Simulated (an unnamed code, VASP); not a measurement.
Ti: VASP beside the unnamed code

File INCAR:

```
PREC     = Accurate       # precision mode
ENCUT    = 520            # plane-wave cutoff, eV
EDIFF    = 1E-7           # SCF threshold, eV
ISMEAR   = -1             # smearing method
SIGMA    = 0.05           # smearing width, eV
LREAL    = F              # projectors in reciprocal space
LASPH    = T              # aspherical terms in the spheres
NELM     = 150            # most SCF steps
ALGO     = Normal         # electronic algorithm
ISIF     = 2              # what is computed and relaxed
LWAVE    = F              # write WAVECAR
LCHARG   = T              # write CHGCAR
ISPIN    = 2              # spin polarisation
MAGMOM   = 1 1            # initial moments
LORBIT   = 11             # projections on sites
LMAXMIX  = 4              # l up to which the mixer works
GGA      = PS             # functional
LELF     = T              # ELF
LVHAR    = T            
NBANDS   = 23             # bands
```

The input KPOINTS:

```
regular mesh
0
Gamma
  20 20 11
```

POSCAR

```
Ti
1.0
    2.9760498284      0.0000000000      0.0000000000
   -1.4880249142      2.5773347543      0.0000000000
    0.0000000000      0.0000000000      4.7120711057
Ti
2
Direct
    0.3333333333      0.6666666667      0.2500000000
    0.6666666667      0.3333333333      0.7500000000
```

Input for the unnamed code:

```yaml
crystal:
  lattice:
    - [2.9760498284, 0.0, 0.0]
    - [-1.4880249142, 2.5773347543, 0.0]
    - [0.0, 0.0, 4.7120711057]
  atoms:
    - { symbol: Ti, position: [0.3333333333, 0.6666666667, 0.25], spin: 1.0 }
    - { symbol: Ti, position: [0.6666666667, 0.3333333333, 0.75], spin: 1.0 }
hamiltonian:
  xc: pbesol
  pseudopotentials:
    kind: paw
    paw:
      Ti: "pseudopotentials/Ti.paw"
basis:
  ecutwfc: 420
  fft_grid_basis: typed
kpoints:
  mp_grid: { grid: [20, 20, 11], shift: [0, 0, 0] }
magnetization:
  spin_polarized: true
scf:
  occupations: { method: fermi_dirac, width: 0.05 }
output:
  stress: true
```

Alike in both runs: task single point; functional PBEsol; k mesh 20 × 20 × 11; occupations fermi-dirac, width 0.05 eV; collinear spin.

|  | VASP | unnamed code |
| --- | --- | --- |
| version | VASP 6.6.1 | unnamed code |
| potentials or method | VASP PAW PBE potentials, release 64 (Ti_sv) | plane waves (420 eV) with PAW, scalar-relativistic |
| plane-wave cutoff (eV) | 520 | 420 |
| valence electrons in the cell | 24 | 24 |

|  | VASP | unnamed code | unnamed code less VASP |
| --- | --- | --- | --- |
| pressure (GPa) | -8.2 | -8.0 | +0.17 |
| traceless stress, the component that is largest in VASP (GPa) | -0.14 | -0.14 | +0.001 |
| net moment per atom (μB) | 0.00 | 0.00 | 0.000 |

VASP's potentials were made for PBE, not for PBEsol, and the unnamed code warns of the same on its side. The functional is the same, so the differences come from potentials, cutoffs and numerics. The unnamed code's warnings: seeded moment not kept.
